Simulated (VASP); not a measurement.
A run of VASP 6.6.1:

The input INCAR:

```
SYSTEM = SrIr2
ALGO = Normal
EDIFF = 1E-6
ENCUT = 500
GGA = CA
GGA_COMPAT = .False.
ISIF = 2
ISMEAR = -1
LASPH = .True.
LCHARG = .False.
LREAL = .False.
LWAVE = .False.
NBANDS = 37
NELM = 120
PREC = Accurate
SIGMA = 0.01
```

The input KPOINTS:

```
k-points
0
Gamma
  6 6 6
  0 0 0
```

File POSCAR:

```
SrIr2
1.0
    0.0000000000      3.8176455292      3.8176455292
    3.8176455292      0.0000000000      3.8176455292
    3.8176455292      3.8176455292      0.0000000000
Sr Ir
2 4
Direct
    0.0000000000      0.0000000000      0.0000000000
    0.2500000000      0.2500000000      0.2500000000
    0.6250000000      0.6250000000      0.6250000000
    0.1250000000      0.6250000000      0.6250000000
    0.6250000000      0.6250000000      0.1250000000
    0.6250000000      0.1250000000      0.6250000000
```

Potentials or basis: VASP PAW LDA potentials, release 64 (Sr_sv, Ir).

Run with:

```sh
$ cat potpaw_LDA.64/Sr_sv/POTCAR potpaw_LDA.64/Ir/POTCAR > POTCAR
$ mpirun -np 1 vasp_std > vasp.out
```

Hardware: 1 thread of Intel Xeon 8481C (shared host).

**Question.** Estimate the wall time of this run.

**Answer.** Run time: 77 s on 1 thread of Intel Xeon 8481C, on a shared host, peak memory 0.23 GiB. Counts: scf iterations 13, k points 16.
